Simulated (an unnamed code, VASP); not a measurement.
Two plane-wave programs on MoW14

```
Mo W
1.0
     6.32000    0.00000    0.00000
     0.00000    6.32000    0.00000
     0.00000    0.00000    6.32000
Mo W
1 14
Direct
  0.24755 0.75245 0.75245
  0.49984 0.99971 0.99971
  0.00029 0.50016 0.99971
  0.00029 0.99971 0.50016
  0.24751 0.24738 0.24738
  0.49978 0.50022 0.99996
  0.49978 0.99996 0.50022
  0.75232 0.24768 0.24768
  0.00004 0.50022 0.50022
  0.24772 0.75228 0.24780
  0.24772 0.24780 0.75228
  0.49971 0.50029 0.50029
  0.75262 0.75249 0.24738
  0.75262 0.24738 0.75249
  0.75220 0.75228 0.75228
```

Alike in both runs: functional PBE; k mesh 3 × 3 × 3; occupations gaussian, width 0.1 eV; no spin polarisation.

The unnamed code relaxed the structure, and its values are those at the end. VASP's run is a single point on that final structure, the one shown.

```csv
,VASP,unnamed code
version,VASP 6.6.1,unnamed code
potentials or method,"VASP PAW PBE potentials, release 64 (Mo_sv, W_sv)","scalar-relativistic, plane waves, PAW"
plane-wave cutoff (eV),520,420
valence electrons in the cell,210,210
```

```csv
,VASP,unnamed code,unnamed code less VASP
rms of the force components (eV/Å),0.010,0.007,-0.0025
```

Spin-orbit coupling is off throughout.

Cost of the runs:

- unnamed code: 14 s of wall time on 4 threads of an Arm Neoverse V2, started by `dft run input.yaml --threads 4 --pin off --max-ram 10240MiB --backend cpu --events-out ev --progress --plain --runs-dir out`.

Each run was timed once on a shared host, so it is rough. The unnamed code's time covers its whole relaxation, of 3 steps. The unnamed code was a development build.
